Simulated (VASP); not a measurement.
# Ta (Fm-3m) in VASP: a series of runs

Ta is run at these levels: LDA; tasks: single point.

Program: VASP 6.6.1. These are calculated values, not measurements. Logs are shortened: lines on timing, memory, paths and dates and some standing lists are left out, and cuts for length are marked.

## (1) The cell of the first run

The structure is cubic, space group Fm-3m (No. 225). The conventional cell has a = 3.678 Å, b = 3.678 Å, c = 3.678 Å, α = 90.00°, β = 90.00°, γ = 90.00°. Within 3.4 Å of Ta (site symmetry m-3m) lie 12 Ta at 2.60 Å.

This isn't the form of Ta at room conditions, which is bcc.

## (2) Single point, LDA (12.44 Å³/atom)

INCAR

```
SYSTEM = Ta
ALGO = Normal
EDIFF = 1E-6
ENCUT = 500
GGA_COMPAT = .FALSE.
ISIF = 2
ISMEAR = -1
LASPH = .TRUE.
LCHARG = .FALSE.
LREAL = .FALSE.
LWAVE = .FALSE.
NBANDS = 12
NELM = 120
PREC = Accurate
SIGMA = 0.1
```

KPOINTS

```
k-points
0
G
  16 16 16
  0 0 0
```

POSCAR

```
Ta
1.0
    0.0000000000      1.8391879674      1.8391879674
    1.8391879674      0.0000000000      1.8391879674
    1.8391879674      1.8391879674      0.0000000000
Ta
1
Direct
    0.0000000000      0.0000000000      0.0000000000
```

Potentials or basis: VASP PAW LDA potentials, release 64 (Ta_pv).

Started as:

```console
$ cat potpaw_LDA.64/Ta_pv/POTCAR > POTCAR
$ mpirun -np 1 vasp_std > vasp.out
```

OUTCAR:

```text
SYSTEM = Ta
   EDIFF = 1E-6
   ENCUT = 500
   ISIF = 2
   ISMEAR = -1
   LASPH = .TRUE.
   LREAL = .FALSE.
   NELM = 120
   PREC = Accurate

 ion  position               nearest neighbor table
   1  0.000  0.000  0.000-

  LATTYP: Found a face centered cubic cell.
 ALAT       =     3.6783759348

  Lattice vectors:

 A1 = (   0.0000000000,   1.8391879674,   1.8391879674)
 A2 = (   1.8391879674,   0.0000000000,   1.8391879674)
 A3 = (   1.8391879674,   1.8391879674,   0.0000000000)

Analysis of symmetry for initial positions (statically):
=====================================================================
 Subroutine PRICEL returns:
 Original cell was already a primitive cell.

 Routine SETGRP: Setting up the symmetry group for a
 face centered cubic supercell.

 Subroutine GETGRP returns: Found 48 space group operations
 (whereof 48 operations were pure point group operations)
 out of a pool of 48 trial point group operations.

The static configuration has the point symmetry O_h .

Analysis of symmetry for dynamics (positions and initial velocities):
=====================================================================
 Subroutine PRICEL returns:
 Original cell was already a primitive cell.

 Routine SETGRP: Setting up the symmetry group for a
 face centered cubic supercell.

 Subroutine GETGRP returns: Found 48 space group operations
 (whereof 48 operations were pure point group operations)
 out of a pool of 48 trial point group operations.

The dynamic configuration has the point symmetry O_h .

 Subroutine INISYM returns: Found 48 space group operations
 (whereof 48 operations are pure point group operations),
 and found     1 'primitive' translations

----------------------------------------------------------------------------------------

                                     Primitive cell

  volume of cell :      12.4425

  direct lattice vectors                    reciprocal lattice vectors
     0.000000000  1.839187967  1.839187967    -0.271859108  0.271859108  0.271859108
     1.839187967  0.000000000  1.839187967     0.271859108 -0.271859108  0.271859108
     1.839187967  1.839187967  0.000000000     0.271859108  0.271859108 -0.271859108

  length of vectors
     2.601004567  2.601004567  2.601004567     0.470873787  0.470873787  0.470873787

  position of ions in fractional coordinates (direct lattice)
     0.000000000  0.000000000  0.000000000

  ion indices of the primitive-cell ions
   primitive index   ion index
                 1           1

----------------------------------------------------------------------------------------

 KPOINTS: k-points

Automatic generation of k-mesh.
 Grid dimensions read from file:
 generate k-points for:   16   16   16

 Generating k-lattice:

  Cartesian coordinates                     Fractional coordinates (reciprocal lattice)
    -0.016991194  0.016991194  0.016991194     0.062500000  0.000000000  0.000000000
     0.016991194 -0.016991194  0.016991194     0.000000000  0.062500000  0.000000000
     0.016991194  0.016991194 -0.016991194     0.000000000  0.000000000  0.062500000

  Length of vectors
     0.029429612  0.029429612  0.029429612

  Shift w.r.t. Gamma in fractional coordinates (k-lattice)
     0.000000000  0.000000000  0.000000000

 Subroutine IBZKPT returns following result:
 ===========================================

 Found    145 irreducible k-points:

 Following reciprocal coordinates:
            Coordinates               Weight
  0.000000  0.000000  0.000000      1.000000
  0.062500  0.000000  0.000000      8.000000
  0.125000  0.000000  0.000000      8.000000
  0.187500  0.000000  0.000000      8.000000
  0.250000  0.000000  0.000000      8.000000
  0.312500  0.000000  0.000000      8.000000
[... 16 lines left out ...]
 -0.125000  0.062500  0.000000     24.000000
 -0.062500  0.062500  0.000000     12.000000
 [... further k-points ...]
   k-points           NKPTS =    145   k-points in BZ     NKDIM =    145   number of bands    NBANDS=     12
   number of dos      NEDOS =    301   number of ions     NIONS =      1
   total plane-waves  NPLWV =   8000
   dimension x,y,z NGX =    20 NGY =   20 NGZ =   20
   dimension x,y,z NGXF=    40 NGYF=   40 NGZF=   40
   ions per type =               1
   NGX,Y,Z   is equivalent  to a cutoff of  12.78, 12.78, 12.78 a.u.
   NGXF,Y,Z  is equivalent  to a cutoff of  25.57, 25.57, 25.57 a.u.
 SYSTEM =  Ta
   PREC   = accura    normal or accurate (medium, high low for compatibility)
   ISTART =      0    job   : 0-new  1-cont  2-samecut
   ICHARG =      2    charge: 1-file 2-atom 10-const
   ISPIN  =      1    spin polarized calculation?
   LNONCOLLINEAR =      F non collinear calculations
   LSORBIT =      F    spin-orbit coupling
   LASPH  =      T    aspherical Exc in radial PAW
   ENCUT  =  500.0 eV  36.75 Ry    6.06 a.u.   4.74  4.74  4.74*2*pi/ulx,y,z
   NELM   =    120;   NELMIN=  2; NELMDL= -5     # of ELM steps
   EDIFF  = 0.1E-05   stopping-criterion for ELM
   LREAL  =      F    real-space projection
   EDIFFG = 0.1E-04   stopping-criterion for IOM
   NSW    =      0    number of steps for IOM
   IBRION =     -1    ionic relax: 0-MD 1-quasi-New 2-CG
   NFREE  =      0    steps in history (QN), initial steepest desc. (CG)
   ISIF   =      2    stress and relaxation
   ISYM   =      2    0-nonsym 1-usesym 2-fastsym
   POTIM  = 0.5000    time-step for ionic-motion
   TEBEG  =    0.0;   TEEND  =   0.0 temperature during run
   PSTRESS=    0.0 pullay stress
   NELECT =      11.0000    total number of electrons
   NUPDOWN=      -1.0000    fix difference up-down
   EMIN   =  10.00;   EMAX   =-10.00  energy-range for DOS
   EFERMI =   0.00;   METHOD = LEGACY
   ISMEAR =    -1;   SIGMA  =   0.10  broadening in eV -4-tet -1-fermi 0-gaus
   EFERMI_NEDOS =   21; number of points for ismear=-14 and -15
   IALGO  =     38    algorithm
   IMIX   =      4    mixing-type and parameters
     AMIX     =   0.40;   BMIX     =  1.00
     AMIX_MAG =   1.60;   BMIX_MAG =  1.00
  volume/ion in A,a.u.               =      12.44        83.97
  Fermi-wavevector in a.u.,A,eV,Ry     =   1.571217  2.969170 33.589030  2.468724
  Thomas-Fermi vector in A             =   2.672834
   LORBIT       =      0    0 simple, 1 ext, 2 COOP (PROOUT), +10 PAW based schemes
   GGA     = CA    functional components
   LHFCALC =     F    Hartree Fock is set to
   AEXX    =    0.0000 exact exchange contribution
   IVDW    =     0    specifies the selected vdW correction
   LEPSILON=     F    determine dielectric tensor
   LRPA    =     F    only Hartree local field effects (RPA)
 non-spin polarized calculation
  energy-cutoff  :      500.00
  volume of cell :       12.44
 maximum number of plane-waves:       332
   NGX =  9   NGY =  9   NGZ =  9

 number of electron      11.0000002 magnetization

 Free energy of the ion-electron system (eV)
  ---------------------------------------------------
  ext. energy  EPLUGINS =         0.00000000
  ---------------------------------------------------
  free energy    TOTEN  =       -10.70453227 eV

  energy without entropy =      -10.67203036  energy(sigma->0) =      -10.68828132

 E-fermi :   9.6327     XC(G=0): -14.7882

 val. band max:        9.6301016875   @ k =   0.5000   0.1250   0.0625
 cond. band min:       9.6439230444   @ k =  -0.3125   0.0625   0.0000
 fundamental gap:      0.0138213569
 Fermi energy:         9.6327321364

 k-point     1 :       0.0000    0.0000    0.0000
  band No.  band energies     occupation
      1     -22.4523      2.00000
      2     -22.4523      2.00000
      3     -22.4523      2.00000
      4       0.0388      2.00000
      5       9.3719      1.86275
      6       9.3719      1.86275
      7       9.3719      1.86275
      8      14.4766      0.00000
      9      14.4766      0.00000
     10      23.1260      0.00000
     11      23.7146      0.00000
     12      30.2050      0.00000

 k-point     2 :       0.0625    0.0000    0.0000
  band No.  band energies     occupation
      1     -22.6212      2.00000
      2     -22.4707      2.00000
      3     -22.4707      2.00000
      4       0.3175      2.00000
      5       9.1552      1.98327
      6       9.4980      1.58743
      7       9.4980      1.58743
      8      14.3167      0.00000
      9      14.3167      0.00000
     10      23.6666      0.00000
     11      23.7142      0.00000
     12      29.1115      0.00000

 k-point     3 :       0.1250    0.0000    0.0000
  band No.  band energies     occupation
      1     -23.0844      2.00000
      2     -22.5225      2.00000
      3     -22.5225      2.00000
      4       1.0726      2.00000
      5       8.6688      1.99987
      6       9.8097      0.29124
      7       9.8097      0.29124
      8      13.9853      0.00000
      9      13.9853      0.00000
     10      23.7134      0.00000
     11      24.9564      0.00000
     12      27.6075      0.00000

 k-point     4 :       0.1875    0.0000    0.0000
  band No.  band energies     occupation
      1     -23.7354      2.00000
      2     -22.5988      2.00000
      3     -22.5988      2.00000
      4       2.0514      2.00000
      5       8.2949      2.00000
      6      10.0735      0.02408
      7      10.0735      0.02408
      8      13.8782      0.00000
      9      13.8782      0.00000
     10      23.7108      0.00000
     11      24.9513      0.00000
     12      28.2981      0.00000

 k-point     5 :       0.2500    0.0000    0.0000
  band No.  band energies     occupation
      1     -24.4493      2.00000
      2     -22.6872      2.00000
      3     -22.6872      2.00000
      4       2.8267      2.00000
      5       8.5013      1.99998
      6      10.0009      0.04914
      7      10.0009      0.04914
      8      14.4035      0.00000
      9      14.4035      0.00000
     10      23.6709      0.00000
     11      23.8605      0.00000
     12      30.7861      0.00000
[... 228 lines left out ...]
      1     -24.6818      2.00000
      2     -22.8813      2.00000
      3     -22.6722      2.00000
      4       3.2252      2.00000
      5       8.4592      1.99998
      6       9.7815      0.36839
      7      10.0550      0.02891
      8      13.7743      0.00000
      9      15.9054      0.00000
     10      23.6934      0.00000
     11      24.0613      0.00000
     12      31.6432      0.00000

 k-point    22 :      -0.1875    0.0625    0.0000
  band No.  band energies     occupation
      1     -24.0005      2.00000
      2     -22.7793      2.00000
      3     -22.5835      2.00000
      4       2.5870      2.00000
      5       8.0241      2.00000
      6      10.1014      0.01827
      7      10.2650      0.00359
      8      13.0552      0.00000
      9      14.9113      0.00000
     10      23.7103      0.00000
     11      25.1241      0.00000
     12      29.1199      0.00000

 k-point    23 :      -0.1250    0.0625    0.0000
  band No.  band energies     occupation
      1     -23.3492      2.00000
      2     -22.6700      2.00000
      3     -22.5133      2.00000
      4       1.6137      2.00000
      5       8.2842      2.00000
      6      10.0247      0.03893
      7      10.0756      0.02358
      8      13.1873      0.00000
      9      14.4799      0.00000
     10      23.7131      0.00000
     11      25.7777      0.00000
     12      27.4512      0.00000

 k-point    24 :      -0.0625    0.0625    0.0000
  band No.  band energies     occupation
      1     -22.8535      2.00000
      2     -22.5611      2.00000
      3     -22.4733      2.00000
      4       0.7588      2.00000
      5       8.7917      1.99956
      6       9.6635      0.84730
      7       9.7771      0.38183
      8      13.7643      0.00000
      9      14.4273      0.00000
     10      23.7141      0.00000
     11      24.5007      0.00000
     12      28.3445      0.00000

 [... further k-points ...]

------------------------ aborting loop because EDIFF is reached ----------------------------------------

  FORCE on cell =-STRESS in cart. coord.  units (eV):
  Direction    XX          YY          ZZ          XY          YZ          ZX
  --------------------------------------------------------------------------------------
  -------------------------------------------------------------------------------------
  Total       11.1948750     11.1948750     11.1948750      0.0000000      0.0000000     -0.0000000
  in kB     1441.5226952   1441.5226952   1441.5226952      0.0000000      0.0000000     -0.0000000
  external PRESSURE =    1441.5226952 kB  Pullay stress =       0.0000000 kB

 VOLUME and BASIS-vectors are now :
 -----------------------------------------------------------------------------
  energy-cutoff  :      500.00
  volume of cell :       12.44
      direct lattice vectors                 reciprocal lattice vectors
     0.000000000  1.839187967  1.839187967    -0.271859108  0.271859108  0.271859108
     1.839187967  0.000000000  1.839187967     0.271859108 -0.271859108  0.271859108
     1.839187967  1.839187967  0.000000000     0.271859108  0.271859108 -0.271859108

 POSITION                                       TOTAL-FORCE (eV/Angst)
 -----------------------------------------------------------------------------------
      0.00000      0.00000      0.00000         0.000000      0.000000      0.000000
 -----------------------------------------------------------------------------------
    total drift:                                0.000000      0.000000      0.000000

  FREE ENERGIE OF THE ION-ELECTRON SYSTEM (eV)
  ---------------------------------------------------
  free  energy   TOTEN  =       -10.7045322744 eV

  energy  without entropy=      -10.6720303636  energy(sigma->0) =      -10.68828132
```

Run time: 32 s. Hardware: 1 thread of Intel Xeon 8481C, shared host; peak memory 0.13 GiB.

Results:

```yaml
Free_energy: -10.7045 eV
Pressure: 144.2 GPa
Band_gap_on_the_k_mesh: zero (an odd number of electrons rules out a gap without spin polarisation)
```

Caveat: the cell stands under pressure; spin-orbit coupling is left out, which moves the levels of the heavy elements.

[end of part 1 of 2]

The gap in the log of VASP goes by the Fermi energy; the results here count the filled bands.